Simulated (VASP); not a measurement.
Here is a VASP 6.6.1 calculation.

The input INCAR:

```
SYSTEM = Te
  ALGO = Normal
  EDIFF = 1E-7
  ENCUT = 520
  GGA = CA
  ISIF = 2
  ISMEAR = -1
  LASPH = .TRUE.
  LCHARG = .FALSE.
  LREAL = .FALSE.
  LWAVE = .FALSE.
  NBANDS = 16
  NELM = 100
  PREC = Accurate
  SIGMA = 0.08
```

The input KPOINTS:

```
k-points
0
G
  9 9 6
  0 0 0
```

File POSCAR:

```
Te
1.0
    4.4579994587      0.0445799946      0.0445799946
   -2.1903923216      3.8384507840      0.0163174105
    0.0592500000      0.0592500000      5.9250000000
Te
3
Direct
    0.7450000000      0.0000000000      0.3333333333
    0.0000000000      0.7450000000      0.6666666667
    0.2550000000      0.2550000000      0.0000000000
```

Potentials or basis: VASP PAW LDA potentials, release 64 (Te).

Command:

```sh
$ cat potpaw_LDA.64/Te/POTCAR > POTCAR
$ mpirun -np 1 vasp_std > vasp.out
```

**Question.** What does it give for the pressure?

**Answer.** -0.1 GPa.

**Question.** Estimate the largest force.

**Answer.** 0.620 eV/Å.

**Question.** Predict the band gap on the k mesh.

**Answer.** 0.08 eV.

Forces in eV/Å, atoms in the order of the input:
```
Te  -0.610 -0.030  0.106
Te   0.278 -0.365  0.099
Te   0.333  0.395 -0.205
```

Caveat: the cell differs from its parent crystal (equal xy, yz and zx shear strains of +2 %); spin-orbit coupling is left out, which moves the levels of the heavy elements. A k mesh can miss the band edges.

Cost: the LDA single point behind this (3 atoms in its input) needed 2.5 min of wall time on one MPI rank of Intel Xeon 6975P-C (Granite Rapids). The host was shared with other jobs.
